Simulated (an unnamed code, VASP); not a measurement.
# Ti: VASP beside the unnamed code

File INCAR:

```
ALGO = Fast ; EDIFF = 1E-6
ENCUT = 520 ; GGA = PS
ISIF = 2 ; ISMEAR = 0
LASPH = True ; LCHARG = False
LREAL = False ; LWAVE = False
NBANDS = 19 ; NELM = 80
PREC = Accurate ; SIGMA = 0.15
```

Contents of KPOINTS:

```
k-points
0
Gamma
  18 18 10
```

The input POSCAR:

```
Ti
1.0
    2.9499978604      0.0000000000      0.0000000000
   -1.4749989302      2.5547730882      0.0000000000
    0.0000000000      0.0000000000      4.4985600000
Ti
2
Direct
    0.3333333333      0.6666666667      0.2500000000
    0.6666666667      0.3333333333      0.7500000000
```

Input for the unnamed code:

```yaml
crystal:
  lattice:
    - [2.9499978604, 0.0, 0.0]
    - [-1.4749989302, 2.5547730882, 0.0]
    - [0.0, 0.0, 4.49856]
  atoms:
    - { symbol: Ti, position: [0.3333333333, 0.6666666667, 0.25] }
    - { symbol: Ti, position: [0.6666666667, 0.3333333333, 0.75] }
basis:
  ecutwfc: 420
kpoints:
  mp_grid: { grid: [18, 18, 10] }
hamiltonian:
  xc: pbesol
scf:
  occupations: { method: gaussian, width: 0.15 }
output:
  forces: true
  stress: true
  eigenvalues: true
```

Change from the starting cell: strain +0.000 along x and y, -0.040 along z, atoms carried along.

Alike in both runs: task single point; functional PBEsol; k mesh 18 × 18 × 10; occupations gaussian, width 0.15 eV; no spin polarisation.

|  | VASP | unnamed code |
| --- | --- | --- |
| version | VASP 6.6.1 | unnamed code |
| potentials or method | VASP PAW PBE potentials, release 64 (Ti_sv) | scalar-relativistic, plane waves, PAW |
| plane-wave cutoff (eV) | 520 | 420 |
| valence electrons in the cell | 24 | 24 |

|  | VASP | unnamed code | unnamed code less VASP |
| --- | --- | --- | --- |
| gap on the k mesh at the Fermi level (eV) | none | none | - |
| pressure (GPa) | -1.9 | -1.4 | +0.44 |
| traceless stress, the component that is largest in VASP (GPa) | 2.69 | 2.71 | +0.018 |

VASP's potentials were made for PBE, not for PBEsol. A gap of «none» marks a metal or a gap that the smearing closes.

Cost of the runs:

- unnamed code: 9.8 s of wall time on 1 thread of an Intel Xeon at 2.5 GHz (Skylake/Cascade Lake), started by `dft run input.yaml --threads 1 --pin off --max-ram 2560MiB --backend cpu --events-out ev --progress --plain --runs-dir out`.

Each run was timed once on a host shared with other jobs, which can slow it. A time includes anything else that the run computed. The unnamed code was a development build. These times show the scale of the cost.
